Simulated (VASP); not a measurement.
A run of VASP 6.6.1:

The input INCAR:

```
PREC = Accurate ; ENCUT = 520
EDIFF = 1E-7 ; ISMEAR = -1
SIGMA = 0.05 ; LREAL = False
LASPH = True ; NELM = 80
ALGO = Normal ; ISIF = 2
LWAVE = False ; LCHARG = False
NBANDS = 14
```

The input KPOINTS:

```
regular mesh
0
Gamma
  16 16 16
```

File POSCAR:

```
Rh
1.0
   -1.5352276116      1.5352276116      1.5352276116
    1.5352276116     -1.5352276116      1.5352276116
    1.5352276116      1.5352276116     -1.5352276116
Rh
1
Direct
    0.0000000000      0.0000000000      0.0000000000
```

Potentials or basis: VASP PAW LDA potentials, release 64 (Rh_pv).

Run with:

```console
$ cat potpaw_LDA.64/Rh_pv/POTCAR > POTCAR
$ mpirun -np 1 vasp_std > vasp.out
```

Hardware: 1 thread of Intel(R) Xeon(R) 6975P-C (Granite Rapids), on a shared host.

Task: Estimate the wall time of this run.

Result: Wall time 7.9 s on 1 thread of Intel(R) Xeon(R) 6975P-C (Granite Rapids), on a shared host, peak memory 0.13 GiB. Counts: scf iterations 11, k points 145.
